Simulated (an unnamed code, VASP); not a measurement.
InP in VASP and in the unnamed code

File INCAR:

```
SYSTEM = InP
PREC = Accurate ; ENCUT = 520
EDIFF = 1E-6 ; ISMEAR = -1
SIGMA = 0.03 ; LREAL = .False.
LASPH = .True. ; NELM = 100
ALGO = Normal ; ISIF = 2
LWAVE = .False. ; LCHARG = .True.
GGA = PE ; LELF = .True.
LVHAR = .True. ; NBANDS = 16
```

File KPOINTS:

```
regular mesh
0
Gamma
  11 11 11
  0 0 0
```

The input POSCAR:

```
InP
1.0
   -0.0856500000      2.8121750000      2.8121750000
    2.8121750000     -0.0856500000      2.8121750000
    2.8121750000      2.8121750000     -0.0856500000
In P
1 1
Direct
    0.0000000000      0.0000000000      0.0000000000
    0.5000000000      0.5000000000      0.5000000000
```

Input for the unnamed code:

```yaml
crystal:
  lattice:
    - [-0.08565, 2.812175, 2.812175]
    - [2.812175, -0.08565, 2.812175]
    - [2.812175, 2.812175, -0.08565]
  atoms:
    - { symbol: In, position: [0.0, 0.0, 0.0] }
    - { symbol: P, position: [0.5, 0.5, 0.5] }
kpoints:
  mp_grid: { grid: [11, 11, 11] }
  band_path:
    path:
      - [0.0, 0.0, 0.0]
      - [0.5, 0.5, 0.5]
      - [0.2579113083, 0.5, 0.7420886917]
      - [-0.2579113083, 0.2579113083, 0.5]
      - [0.0, 0.0, 0.5]
      - [0.0, 0.0, 0.0]
      - [-0.3789556542, 0.0, 0.3789556542]
      - [0.0, 0.3789556542, 0.6210443458]
      - [0.0, 0.5, 0.5]
    npoints: 5
scf:
  occupations: { method: fermi_dirac, width: 0.03 }
hamiltonian:
  xc: pbe
  pseudopotentials: { kind: all_electron, lapw: { basis_error: 0.00025 } }
output:
  forces: true
  stress: true
  eigenvalues: true
```

Change from the starting cell: equal xy, yz and zx shear strains of -3 %.

Alike in both runs: task single point; functional PBE; k mesh 11 × 11 × 11; occupations fermi-dirac, width 0.03 eV; no spin polarisation.

|  | VASP | unnamed code |
| --- | --- | --- |
| version | VASP 6.6.1 | unnamed code |
| potentials or method | VASP PAW PBE potentials, release 64 (In_d, P), cutoff 520 eV | all-electron LAPW, scalar-relativistic |

```csv
,VASP,unnamed code,unnamed code less VASP
pressure (GPa),-5.4,-5.3,+0.05
"traceless stress, the component that is largest in VASP (GPa)",0.80,0.79,-0.001
```

The unnamed code ran all-electron here, and VASP with PAW potentials.

Time and hardware:

|  | VASP | unnamed code |
| --- | --- | --- |
| wall time | not given | 16 s |
| run on | 1 core | 1 thread |
| processor | Intel Xeon 6975P-C (Granite Rapids) | Intel Xeon 6975P-C (Granite Rapids) |
| launch command | `mpirun -np 1 vasp_std > vasp.out` | `dft run input.yaml --threads 1 --pin off --max-ram 3072MiB --backend cpu --events-out ev --progress --plain --runs-dir out` |

Each run was timed once on a host shared with other jobs, which can slow it. A time includes anything else that the run computed. The unnamed code was a development build.
